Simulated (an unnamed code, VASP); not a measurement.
# C in VASP and in the unnamed code

```
C
1.0
     1.22803    0.70900    3.31354
    -1.22803    0.70900    3.31354
     0.00000   -1.41800    3.31354
C
2
Direct
  0.16400 0.16400 0.16400
  0.83600 0.83600 0.83600
```

Change from the starting cell: zz strain of -1 %.

Alike in both runs: task single point; functional PBEsol; k mesh 17 × 17 × 17; occupations fermi-dirac, width 0.03 eV; no spin polarisation.

|  | VASP | unnamed code |
| --- | --- | --- |
| version | VASP 6.6.1 | unnamed code |
| potentials or method | VASP PAW PBE potentials, release 64 (C), cutoff 520 eV | all-electron LAPW, scalar-relativistic |

|  | VASP | unnamed code | unnamed code less VASP |
| --- | --- | --- | --- |
| pressure (GPa) | 2.0 | 1.2 | -0.74 |
| traceless stress, the component that is largest in VASP (GPa) | -0.78 | 0.03 | +0.816 |
| rms of the force components (eV/Å) | 0.495 | 0.497 | +0.0027 |

VASP's potentials were made for PBE, not for PBEsol. Atom by atom the forces differ by 0.003 eV/Å (rms over components). The unnamed code ran all-electron here, and VASP with PAW potentials.

Run times:

- unnamed code: 24 s of wall time on 1 thread of an Intel Xeon 6975P-C (Granite Rapids), started by `dft run input.yaml --threads 1 --pin off --max-ram 3072MiB --backend cpu --events-out ev --progress --plain --runs-dir out`.

Each time is that of a single run on a host shared with other jobs, which can slow it. A run may also have computed things that aren't shown. The unnamed code was a development build. These times show the scale of the cost.
